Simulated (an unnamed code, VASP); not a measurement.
# Ta2N: VASP beside the unnamed code

The input INCAR:

```
SYSTEM = Ta2N
  ALGO = Fast
  EDIFF = 1E-6
  ENCUT = 520
  GGA = PS
  ISIF = 2
  ISMEAR = 0
  LASPH = .TRUE.
  LCHARG = .TRUE.
  LELF = .TRUE.
  LREAL = .FALSE.
  LVHAR = .TRUE.
  LWAVE = .FALSE.
  NBANDS = 20
  NELM = 60
  PREC = Accurate
  SIGMA = 0.15
```

File KPOINTS:

```
k-points
0
G
  15 15 8
  0 0 0
```

POSCAR

```
Ta2N
1.0
    3.0782595490     -0.2154781684      0.0000000000
   -1.7257393423      2.7735900531      0.0000000000
    0.0000000000      0.0000000000      5.1616082426
Ta N
2 1
Direct
    0.6666666667      0.3333333333      0.7463700642
    0.3333333333      0.6666666667      0.2536299358
    0.0000000000      0.0000000000      0.0000000000
```

Input for the unnamed code:

```yaml
crystal:
  lattice:
    - [3.078259549, -0.2154781684, 0.0]
    - [-1.7257393423, 2.7735900531, 0.0]
    - [0.0, 0.0, 5.1616082426]
  atoms:
    - { symbol: Ta, position: [0.6666666667, 0.3333333333, 0.7463700642] }
    - { symbol: Ta, position: [0.3333333333, 0.6666666667, 0.2536299358] }
    - { symbol: "N", position: [0.0, 0.0, 0.0] }
basis:
  ecutwfc: 520.0
kpoints:
  mp_grid: { grid: [15, 15, 8] }
hamiltonian:
  xc: pbesol
  pseudopotentials: { kind: paw, paw: { folder: soft_1 } }
scf:
  occupations: { method: gaussian, width: 0.15 }
output:
  forces: true
  stress: true
  eigenvalues: true
```

Change from the starting cell: engineering shear strain xy -0.1400, normal strain along z +0.0700.

Alike in both runs: task single point; functional PBEsol; k mesh 15 × 15 × 8; occupations gaussian, width 0.15 eV; no spin polarisation.

|  | VASP | unnamed code |
| --- | --- | --- |
| version | VASP 6.6.1 | unnamed code |
| potentials or method | VASP PAW PBE potentials, release 64 (Ta_pv, N) | scalar-relativistic, plane waves, PAW |
| plane-wave cutoff (eV) | 520 | 520 |
| valence electrons in the cell | 27 | 31 |

```csv
,VASP,unnamed code,unnamed code less VASP
gap on the k mesh at the Fermi level (eV),none,none,-
pressure (GPa),-12.7,-13.2,-0.47
"traceless stress, the component that is largest in VASP (GPa)",18.24,18.19,-0.046
rms of the force components (eV/Å),0.210,0.188,-0.0222
```

VASP's potentials were made for PBE, not for PBEsol, and the unnamed code warns of the same on its side. Atom by atom the forces differ by 0.023 eV/Å (rms over components). A gap of «none» marks a metal or a gap that the smearing closes. With one functional, cell and mesh, what is left measures potentials, basis and numerics. VASP's potentials hold 27 valence electrons a cell and the unnamed code's 31, so a difference there can come from the potentials and not from the codes.

Neither program's run includes spin-orbit coupling.

Cost of the runs:

|  | VASP | unnamed code |
| --- | --- | --- |
| wall time | not given | 14 s |
| run on | 1 core | 2 threads |
| processor | virtual AMD Turin | Intel Xeon 6975P-C (Granite Rapids) |
| launch command | `mpirun -np 1 vasp_std > vasp.out` | `dft run input.yaml --threads 2 --pin off --max-ram 4096MiB --backend cpu --events-out ev --progress --plain --runs-dir out` |

Each run was timed once on a host shared with other jobs, which can slow it. A time includes anything else that the run computed. The unnamed code was a development build. These times show the scale of the cost.
